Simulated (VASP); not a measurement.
A run of VASP 6.6.1 is set up as follows.

INCAR

```
PREC     = Accurate       # precision mode
ENCUT    = 500            # plane-wave cutoff, eV
EDIFF    = 1E-7           # SCF threshold, eV
ISMEAR   = -1             # smearing method
SIGMA    = 0.15           # smearing width, eV
LREAL    = False          # projectors in reciprocal space
LASPH    = True           # aspherical terms in the spheres
NELM     = 120            # most SCF steps
ALGO     = Normal         # electronic algorithm
ISIF     = 3              # what is computed and relaxed
LWAVE    = False          # write WAVECAR
LCHARG   = False          # write CHGCAR
IBRION   = 2              # ionic algorithm
NSW      = 80             # ionic steps
EDIFFG   = -0.001         # ionic threshold
GGA_COMPAT= False        
NELMIN   = 4
```

Contents of KPOINTS:

```
Automatic mesh
0
Gamma
  16 16 16
```

Contents of POSCAR:

```
Al
1.0
   -1.5956447682      1.5956447682      1.5956447682
    1.5956447682     -1.5956447682      1.5956447682
    1.5956447682      1.5956447682     -1.5956447682
Al
1
Direct
    0.0000000000      0.0000000000      0.0000000000
```

Potentials or basis: VASP PAW LDA potentials, release 64 (Al).

Launch:

```console
$ cat potpaw_LDA.64/Al/POTCAR > POTCAR
$ mpirun -np 1 vasp_std > vasp.out
```

Q: What does it give for the space group after relaxing (to 0.1 Å)?

A: Im-3m (No. 229).

Q: Predict the relaxed volume.

A: 16.23 Å³/atom.

Final structure:
```
Al
1.0
    -1.59508    1.59508    1.59508
     1.59508   -1.59508    1.59508
     1.59508    1.59508   -1.59508
Al
1
Direct
  0.00000 0.00000 0.00000
```

The LDA cell relaxation behind this needed 9.2 s on one MPI rank of Intel Xeon (Emerald Rapids). The host was shared, so the time is rough.
